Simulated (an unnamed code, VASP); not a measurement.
Sc2Al in VASP and in the unnamed code

File INCAR:

```
SYSTEM = Sc2Al
ALGO = Fast
EDIFF = 1E-6
ENCUT = 520
GGA = PS
ISIF = 2
ISMEAR = 0
LASPH = .TRUE.
LCHARG = .FALSE.
LREAL = .FALSE.
LWAVE = .FALSE.
NBANDS = 34
NELM = 100
PREC = Accurate
SIGMA = 0.02
```

KPOINTS

```
k-points
0
G
  12 12 6
  0 0 0
```

POSCAR

```
Sc2Al
1.0
    4.8926114005      0.0000000000      0.0000000000
   -2.4463057002      4.2371257637      0.0000000000
    0.0000000000      0.0000000000      6.1614205700
Sc Al
4 2
Direct
    0.0000000000      0.0000000000      0.0000000000
    0.0000000000      0.0000000000      0.5000000000
    0.3333333333      0.6666666667      0.7500000000
    0.6666666667      0.3333333333      0.2500000000
    0.3333333333      0.6666666667      0.2500000000
    0.6666666667      0.3333333333      0.7500000000
```

Input for the unnamed code:

```yaml
crystal:
  lattice:
    - [4.8926114005, 0.0, 0.0]
    - [-2.4463057002, 4.2371257637, 0.0]
    - [0.0, 0.0, 6.16142057]
  atoms:
    - { symbol: Sc, position: [0.0, 0.0, 0.0] }
    - { symbol: Sc, position: [0.0, 0.0, 0.5] }
    - { symbol: Sc, position: [0.3333333333, 0.6666666667, 0.75] }
    - { symbol: Sc, position: [0.6666666667, 0.3333333333, 0.25] }
    - { symbol: Al, position: [0.3333333333, 0.6666666667, 0.25] }
    - { symbol: Al, position: [0.6666666667, 0.3333333333, 0.75] }
basis:
  ecutwfc: 420
kpoints:
  mp_grid: { grid: [12, 12, 6] }
hamiltonian:
  xc: pbesol
scf:
  occupations: { method: gaussian, width: 0.02 }
output:
  forces: true
  stress: true
  eigenvalues: true
```

Alike in both runs: task single point; functional PBEsol; k mesh 12 × 12 × 6; occupations gaussian, width 0.02 eV; no spin polarisation.

```csv
,VASP,unnamed code
version,VASP 6.6.1,unnamed code
potentials or method,"VASP PAW PBE potentials, release 64 (Sc_sv, Al)","scalar-relativistic, plane waves, PAW"
plane-wave cutoff (eV),520,420
valence electrons in the cell,50,50
```

|  | VASP | unnamed code | unnamed code less VASP |
| --- | --- | --- | --- |
| gap on the k mesh at the Fermi level (eV) | none | none | - |
| pressure (GPa) | -2.0 | -2.1 | -0.09 |
| traceless stress, the component that is largest in VASP (GPa) | -0.29 | -0.27 | +0.020 |

VASP's potentials were made for PBE, not for PBEsol. A gap of «none» marks a metal or a gap that the smearing closes.

How long it took:

|  | VASP | unnamed code |
| --- | --- | --- |
| wall time | not given | 19 s |
| run on | 1 core | 1 thread |
| processor | AMD EPYC 9R45 (Zen 5) | Arm Neoverse V2 |
| launch command | `mpirun -np 1 vasp_std > vasp.out` | `dft run input.yaml --threads 1 --pin off --max-ram 2560MiB --backend cpu --events-out ev --progress --plain --runs-dir out` |

Each run was timed once on a shared host, so it is rough. A time includes anything else that the run computed. The unnamed code was a development build.
